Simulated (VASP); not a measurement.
Here is a VASP 6.6.1 calculation.

The input POSCAR:

```
SrTiO3
1.0
    4.1221940000      0.0000000000      0.0000000000
    0.0000000000      4.1221940000      0.0000000000
    0.0000000000      0.0000000000      3.7800290000
Sr Ti O
1 1 3
Direct
    0.0000000000      0.0000000000      0.0000000000
    0.5000000000      0.5000000000      0.5000000000
    0.5000000000      0.5000000000      0.0000000000
    0.0000000000      0.5000000000      0.5000000000
    0.5000000000      0.0000000000      0.5000000000
```

INCAR.step1

```
ALGO = Normal ; EDIFF = 1E-5
ENCUT = 580 ; GGA = PE
GGA_COMPAT = False ; ISMEAR = -1
LASPH = True ; LCHARG = False
LREAL = False ; LWAVE = True
NBANDS = 28 ; NELM = 120
PREC = Accurate ; SIGMA = 0.05
```

File INCAR.step2:

```
ALGO = Normal ; EDIFF = 1E-6
ENCUT = 580 ; GGA_COMPAT = False
ISIF = 2 ; ISMEAR = -1
ISTART = 1 ; LASPH = True
LCHARG = True ; LELF = True
LMIXTAU = True ; LREAL = False
LVHAR = True ; LWAVE = False
METAGGA = R2SCAN ; NBANDS = 28
NELM = 120 ; PREC = Accurate
SIGMA = 0.05
```

File KPOINTS:

```
k-points
0
Gamma
  4 4 2
```

Potentials or basis: VASP PAW PBE potentials, release 64 (Sr_sv, Ti_sv, O).

The run is started by

```console
$ cat potpaw_PBE.64/Sr_sv/POTCAR potpaw_PBE.64/Ti_sv/POTCAR potpaw_PBE.64/O/POTCAR > POTCAR
$ cp INCAR.step1 INCAR
$ mpirun -np 1 vasp_std > vasp.out
$ cp INCAR.step2 INCAR
$ mpirun -np 1 vasp_std > vasp.out
```

Problem. Predict the band gap on the k mesh.

Solution. 1.91 eV (least direct gap 2.28 eV).

Problem. What does it give for the pressure?

Solution. -8.9 GPa.

Stress tensor (GPa, compression positive):
```
-16.05   0.00   0.00
  0.00 -16.05   0.00
  0.00   0.00   5.54
```

Caveat: the k points lie up to 0.83 Å⁻¹ apart, too coarse for converged energies, forces and pressures; the PAW data sets were made with another functional, which shifts forces and pressure a little. A k mesh can miss the band edges.

The r2SCAN single point behind this (5 atoms in its input) took 71 s on one MPI rank of Intel Xeon 8481C. The host was shared with other jobs.
